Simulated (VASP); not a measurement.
**BN: electric field gradients with PBE**

The system is BN.

```
B N
1.0
     2.49824    0.00000    0.00000
    -1.24912    2.16354    0.00000
     0.00000    0.00000    6.63570
B N
2 2
Cartesian
  0.0000 1.4424 1.6589
  1.2491 0.7212 4.9768
  0.0000 1.4424 4.9768
  1.2491 0.7212 1.6589
```

- Program: VASP 6.6.1
- Task: electric field gradients
- Functional: PBE
- Potentials or basis: VASP PAW PBE potentials, release 64 (B, N)
- Cutoff: 520 eV
- k mesh: 13 × 13 × 4
- Occupations: fermi-dirac, width 0.02 eV
- Spin: non-collinear spin, zero start, spin-orbit coupling
- Starting moments: [[0.0, 0.0, 0.0], [0.0, 0.0, 0.0], [0.0, 0.0, 0.0], [0.0, 0.0, 0.0]] μB
- Dipole correction: no
- Further INCAR settings: ALGO = Normal; EDIFF = 1e-08; NBANDS = 30

```yaml
Pressure: 5.1 GPa
Net_moment: 0.00 μB per cell
Largest_electric_field_gradient_by_atom: B +35.3; N +2.4 V/Å²
Valence_electrons_inside_the_program's_atomic_spheres: B 2.18; N 4.03
```

Stress tensor (GPa, compression positive):
```
6.29 0.00 0.00
0.00 6.29 0.00
0.00 0.00 2.84
```

Moments on the atoms (μB; x, y, z):
```
B   0.00 0.00 0.00
B   0.00 0.00 0.00
N   0.00 0.00 0.00
N   0.00 0.00 0.00
```

Electric field gradients, principal values (V/Å²):
```
atom    least   middle  greatest (by size)
 1 B  -17.630  -17.630              35.260
 2 B  -17.630  -17.630              35.260
 3 N   -1.202   -1.204               2.406
 4 N   -1.202   -1.204               2.406
```

It took 2.7 min on 1 thread of AMD EPYC 7R13 Processor (Zen 3), with other jobs on the host, peak memory 0.25 GiB.

Caveat: the cell stands under pressure; without QUAD_EFG the Cq values of the log hold for a quadrupole moment of 1 mb, not for the nuclei; this functional lacks dispersion, which binds layers or chains, so the pressure and a relaxed spacing across them are unreliable.
